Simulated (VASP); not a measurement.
A run of VASP 6.6.1:

INCAR

```
SYSTEM = Hf8HO16
ALGO     = Normal         ! electronic algorithm
EDIFF    = 1E-6           ! SCF threshold, eV
ENCUT    = 520            ! plane-wave cutoff, eV
GGA      = PE             ! functional
GGA_COMPAT= .FALSE.      
ISIF     = 2              ! what is computed and relaxed
ISMEAR   = -1             ! smearing method
LASPH    = .TRUE.         ! aspherical terms in the spheres
LCHARG   = .FALSE.        ! write CHGCAR
LREAL    = .FALSE.        ! projectors in reciprocal space
LWAVE    = .FALSE.        ! write WAVECAR
NBANDS   = 106            ! bands
NELECT   = 178.0        
NELM     = 120            ! most SCF steps
PREC     = Accurate       ! precision mode
SIGMA    = 0.01           ! smearing width, eV
```

File KPOINTS:

```
k-points
0
G
  1 1 1
  0 0 0
```

POSCAR

```
Hf8HO16
1.0
    0.0000000000      5.0697034800      5.1017273300
    5.2943205200      0.0000000000      5.1017273300
    5.2943205200      5.0697034800      0.0000000000
Hf O H
8 16 1
Direct
    0.2797796149     -0.0006288670      0.0097548728
    0.7452476793      0.5341437067      0.4893785714
    0.2982086664      0.4762017919      0.9768653148
    0.7813581935      0.9786413948      0.4838864161
    0.2336046686      0.0544944211      0.4789506148
    0.7693568247      0.5422703100      0.0020441094
    0.2832047873      0.5412081474      0.4289206880
    0.7791561533      1.0256462998      0.9442489797
    0.0746220790      0.3041902085     -0.0012450064
    0.5228140091      0.8286564938      0.5565869897
    0.4183472087      0.4606299906      0.6627791376
    0.8793500330      0.9086345867      0.2064722486
    0.1319152559      0.3989682713      0.3464221872
    0.6135829247      0.9180300947      0.8290284684
    0.3492915245      0.6639837184      0.0763158129
    0.8695715676      0.1503431914      0.5902889606
    0.1447097634      0.8990380999      0.3676957471
    0.6720826832      0.3821504524      0.8700984386
    0.4273381559      0.1273039912      0.1170151797
    0.9318305285      0.6140756891      0.6184301585
    0.1460035684      0.0764599085      0.7751305804
    0.5727185181      0.6905849835      0.2463384576
    0.0042420585      0.7192736767      0.9020935918
    0.5597323201      0.2735440831      0.3525415472
    0.8651731080      0.4156734715      0.2596086514
```

Potentials or basis: VASP PAW PBE potentials, release 64 (Hf_pv, O, H).

Launch:

```bash
$ cat potpaw_PBE.64/Hf_pv/POTCAR potpaw_PBE.64/O/POTCAR potpaw_PBE.64/H/POTCAR > POTCAR
$ mpirun -np 1 vasp_gam > vasp.out
```

Hardware: 1 thread of AMD EPYC 7R43 64-Core Processor (Zen 3) (shared host).

Problem. How long does it take, and how much memory?

Solution. Wall time 100 s on 1 thread of AMD EPYC 7R43 64-Core Processor (Zen 3) (shared host), peak memory 0.36 GiB. Counts: scf iterations 16, k points 1.
